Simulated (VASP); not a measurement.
# Al3Si in VASP: single point with PBE

Aim: the single point of Al3Si with PBE.

Program: VASP 6.6.1. These are calculated values, not measurements. Logs are shortened: lines on timing, memory, paths and dates and some standing lists are left out, and cuts for length are marked.

**1. The cell of the first run**

The cell holds a slab with vacuum, 4 atoms: a = 2.857 Å, b = 4.041 Å, c = 20.286 Å, α = 90.00°, β = 90.00°, γ = 90.00°.

**2. Single point, PBE**

INCAR reads:

```
SYSTEM = Al3Si
  ALGO = Normal
  DIPOL = 0.5 0.5 0.500
  EDIFF = 1E-6
  ENCUT = 400
  GGA = PE
  GGA_COMPAT = .FALSE.
  IDIPOL = 3
  ISIF = 2
  ISMEAR = -1
  LASPH = .TRUE.
  LCHARG = .FALSE.
  LDIPOL = .TRUE.
  LREAL = .FALSE.
  LWAVE = .FALSE.
  NBANDS = 14
  NELM = 120
  NELMDL = -8
  PREC = Accurate
  SIGMA = 0.08
```

KPOINTS reads:

```
k-points
0
G
  13 9 1
  0 0 0
```

POSCAR reads:

```
Al3Si
1.0
    2.8574853682      0.0000000000      0.0000000000
    0.0000000000      4.0410945620      0.0000000000
    0.0000000000      0.0000000000     20.2862000000
Al Si
3 1
Direct
    0.2500000000      0.2500000000      0.3959936579
    0.2500000000      0.2500000000      0.5377174427
    0.7500000000      0.7500000000      0.6040063431
    0.7500000000      0.7500000000      0.4622825559
```

Potentials or basis: VASP PAW PBE potentials, release 64 (Al, Si).

On the command line:

```console
$ cat potpaw_PBE.64/Al/POTCAR potpaw_PBE.64/Si/POTCAR > POTCAR
$ mpirun -np 1 vasp_std > vasp.out
```

OUTCAR:

```text
SYSTEM = Al3Si
   EDIFF = 1E-6
   ENCUT = 400
   GGA = PE
   ISIF = 2
   ISMEAR = -1
   LASPH = .TRUE.
   LREAL = .FALSE.
   NELM = 120
   NELMDL = -8
   PREC = Accurate

 ion  position               nearest neighbor table
   1  0.250  0.250  0.396-   4 2.82   4 2.82   4 2.82   4 2.82   2 2.88
   2  0.250  0.250  0.538-   3 2.82   3 2.82   3 2.82   3 2.82   1 2.88   4 2.91   4 2.91   4 2.91
                             4 2.91
   3  0.750  0.750  0.604-   2 2.82   2 2.82   2 2.82   2 2.82   4 2.88
   4  0.750  0.750  0.462-   1 2.82   1 2.82   1 2.82   1 2.82   3 2.88   2 2.91   2 2.91   2 2.91
                             2 2.91

  LATTYP: Found a simple orthorhombic cell.
 ALAT       =     2.8574853682
 B/A-ratio  =     1.4142135624
 C/A-ratio  =     7.0993189417

  Lattice vectors:

 A1 = (   2.8574853682,   0.0000000000,   0.0000000000)
 A2 = (   0.0000000000,   4.0410945620,   0.0000000000)
 A3 = (   0.0000000000,   0.0000000000,  20.2862000000)

Analysis of symmetry for initial positions (statically):
=====================================================================
 Subroutine PRICEL returns:
 Original cell was already a primitive cell.

 Routine SETGRP: Setting up the symmetry group for a
 simple orthorhombic supercell.

 Subroutine GETGRP returns: Found  4 space group operations
 (whereof  1 operations were pure point group operations)
 out of a pool of  8 trial point group operations.

The static configuration has the point symmetry C_1 .
 The point group associated with its full space group is C_2v.

Analysis of symmetry for dynamics (positions and initial velocities):
=====================================================================
 Subroutine PRICEL returns:
 Original cell was already a primitive cell.

 Routine SETGRP: Setting up the symmetry group for a
 simple orthorhombic supercell.

 Subroutine GETGRP returns: Found  4 space group operations
 (whereof  1 operations were pure point group operations)
 out of a pool of  8 trial point group operations.

The dynamic configuration has the point symmetry C_1 .
 The point group associated with its full space group is C_2v.

 Subroutine INISYM returns: Found  4 space group operations
 (whereof  1 operations are pure point group operations),
 and found     1 'primitive' translations

----------------------------------------------------------------------------------------

                                     Primitive cell

  volume of cell :     234.2522

  direct lattice vectors                    reciprocal lattice vectors
[... 112 lines left out ...]
  volume/ion in A,a.u.               =      58.56       395.20
  Fermi-wavevector in a.u.,A,eV,Ry     =   0.624446  1.180031  5.305353  0.389932
  Thomas-Fermi vector in A             =   1.685005
   LORBIT       =      0    0 simple, 1 ext, 2 COOP (PROOUT), +10 PAW based schemes
   GGA     = PE    functional components
   LHFCALC =     F    Hartree Fock is set to
   AEXX    =    0.0000 exact exchange contribution
   IVDW    =     0    specifies the selected vdW correction
   LEPSILON=     F    determine dielectric tensor
   LRPA    =     F    only Hartree local field effects (RPA)
 non-spin polarized calculation
  energy-cutoff  :      400.00
  volume of cell :      234.25
 maximum number of plane-waves:      4291
 NGX is ok and might be reduce to    20
   NGX =  9   NGY = 13   NGZ = 67

 dipolmoment           0.000000      0.000000      0.017757 electrons x Angstroem

 number of electron      13.0000000 magnetization

 dipolmoment           0.000000      0.000000     -0.017635 electrons x Angstroem

 Free energy of the ion-electron system (eV)
  ---------------------------------------------------
  ext. energy  EPLUGINS =         0.00000000
  ---------------------------------------------------
  free energy    TOTEN  =       -14.91747609 eV

  energy without entropy =      -14.87828364  energy(sigma->0) =      -14.89787987

 E-fermi :  -0.4919     XC(G=0):  -3.9175

 val. band max:       -0.5244090142   @ k =   0.4615   0.3333   0.0000
 cond. band min:      -0.4828659772   @ k =   0.3077   0.3333   0.0000
 fundamental gap:      0.0415430369
 Fermi energy:        -0.4918512286

 k-point     1 :       0.0000    0.0000    0.0000
  band No.  band energies     occupation
      1     -11.7491      2.00000
      2      -8.7298      2.00000
      3      -5.3920      2.00000
      4      -3.4289      2.00000
      5      -2.7510      2.00000
      6      -1.4917      1.99999
      7      -0.6686      1.80215
      8       0.1359      0.00078
      9       1.5645      0.00000
     10       2.9807      0.00000
     11       3.0945      0.00000
     12       3.4236      0.00000
     13       4.3488      0.00000
     14       4.4235      0.00000
[... 377 lines left out ...]
      1     -10.4243      2.00000
      2      -7.3863      2.00000
      3      -7.1859      2.00000
      4      -4.6442      2.00000
      5      -3.6593      2.00000
      6      -1.6691      2.00000
      7       0.2824      0.00013
      8       1.4262      0.00000
      9       1.6899      0.00000
     10       3.2812      0.00000
     11       4.0195      0.00000
     12       4.3043      0.00000
     13       4.6254      0.00000
     14       4.8288      0.00000

 [... further k-points ...]

------------------------ aborting loop because EDIFF is reached ----------------------------------------

 vacuum level on the upper side and lower side of the slab       (xc-potential included)        -0.225         0.006

  FORCE on cell =-STRESS in cart. coord.  units (eV):
  Direction    XX          YY          ZZ          XY          YZ          ZX
  --------------------------------------------------------------------------------------
  -------------------------------------------------------------------------------------
  Total       -3.1390505     -2.1854131     -1.8216780      0.0000000      0.0000000      0.0000000
  in kB      -21.4696594    -14.9472186    -12.4594382      0.0000000      0.0000000      0.0000000
  external PRESSURE =     -16.2921054 kB  Pullay stress =       0.0000000 kB

 VOLUME and BASIS-vectors are now :
 -----------------------------------------------------------------------------
  energy-cutoff  :      400.00
  volume of cell :      234.25
      direct lattice vectors                 reciprocal lattice vectors
     2.857485368  0.000000000  0.000000000     0.349958047  0.000000000  0.000000000
     0.000000000  4.041094562  0.000000000     0.000000000  0.247457708  0.000000000
     0.000000000  0.000000000 20.286200000     0.000000000  0.000000000  0.049294594

 POSITION                                       TOTAL-FORCE (eV/Angst)
 -----------------------------------------------------------------------------------
      0.71437      1.01027      8.03321         0.000000      0.000000      0.324483
      0.71437      1.01027     10.90824         0.000000      0.000000     -0.155610
      2.14311      3.03082     12.25299         0.000000      0.000000     -0.396267
      2.14311      3.03082      9.37796         0.000000      0.000000      0.227393
 -----------------------------------------------------------------------------------
    total drift:                               -0.000000     -0.000000     -0.000030

  FREE ENERGIE OF THE ION-ELECTRON SYSTEM (eV)
  ---------------------------------------------------
  free  energy   TOTEN  =       -14.9174760921 eV

  energy  without entropy=      -14.8782836423  energy(sigma->0) =      -14.89787987

 vacuum level on the upper side and lower side of the slab         3.340         3.551
```

It took 2.4 min on 1 thread of Intel Xeon (Emerald Rapids), shared host; peak memory 0.3 GiB.

What came out:

* Free energy: -14.9175 eV
* Largest force: 0.396 eV/Å
* Band gap on the k mesh: zero (an odd number of electrons rules out a gap without spin polarisation)

Forces in eV/Å, atoms in the order of the input:
```
Al   0.000  0.000  0.324
Al   0.000  0.000 -0.156
Al   0.000  0.000 -0.396
Si   0.000  0.000  0.227
```

The gap in the log of VASP goes by the Fermi energy; the results here count the filled bands.